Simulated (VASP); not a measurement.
Write the native input for VASP 6.6.1 that does the following.

| Property | Result |
| --- | --- |
| Task | single point |
| Functional | LDA |
| Potentials or basis | VASP PAW LDA potentials, release 64 (Mn_pv, O) |
| Cutoff | 520 eV |
| k mesh | 11 × 11 × 6 |
| Occupations | fermi-dirac, width 0.03 eV |
| Spin | no spin polarisation |
| Dipole correction | no |
| Further INCAR settings | ALGO = Normal; EDIFF = 1e-06; NBANDS = 20 |

The structure of MnO2 lies in POSCAR:

```
MnO2
1.0
    2.9126037410      0.0000000000      0.0000000000
   -1.4563018705      2.5223888309      0.0000000000
    0.0000000000      0.0000000000      4.6916199912
Mn O
1 2
Direct
    0.0000000000      0.0000000000      0.5000000000
    0.6666666667      0.3333333333      0.2937074300
    0.3333333333      0.6666666667      0.7062925700
```

The input as run:

INCAR

```
SYSTEM = MnO2
PREC = Accurate ; ENCUT = 520
EDIFF = 1E-6 ; ISMEAR = -1
SIGMA = 0.03 ; LREAL = .False.
LASPH = .True. ; NELM = 60
ALGO = Normal ; ISIF = 2
LWAVE = .False. ; LCHARG = .False.
GGA = CA ; NBANDS = 20
```

KPOINTS

```
regular mesh
0
Gamma
  11 11 6
  0 0 0
```

Potentials or basis: VASP PAW LDA potentials, release 64 (Mn_pv, O).

Run with:

```sh
$ cat potpaw_LDA.64/Mn_pv/POTCAR potpaw_LDA.64/O/POTCAR > POTCAR
$ mpirun -np 1 vasp_std > vasp.out
```

It gave:

```json
{"Pressure": "-25.9 GPa", "Largest force": "1.575 eV/Å", "Band gap on the k mesh": "zero (an odd number of electrons rules out a gap without spin polarisation)"}
```

Caveat: the cell stands under tension; an odd number of electrons without spin polarisation forces a metal; a magnetic or distorted state may lie lower; the run has no spin polarisation; semilocal functionals often make such compounds metallic where correlation or magnetic order opens a gap, which also shifts bond lengths.

It took 45 s on 1 thread of AMD EPYC 7R13 Processor (Zen 3), on a shared host, peak memory 0.14 GiB.
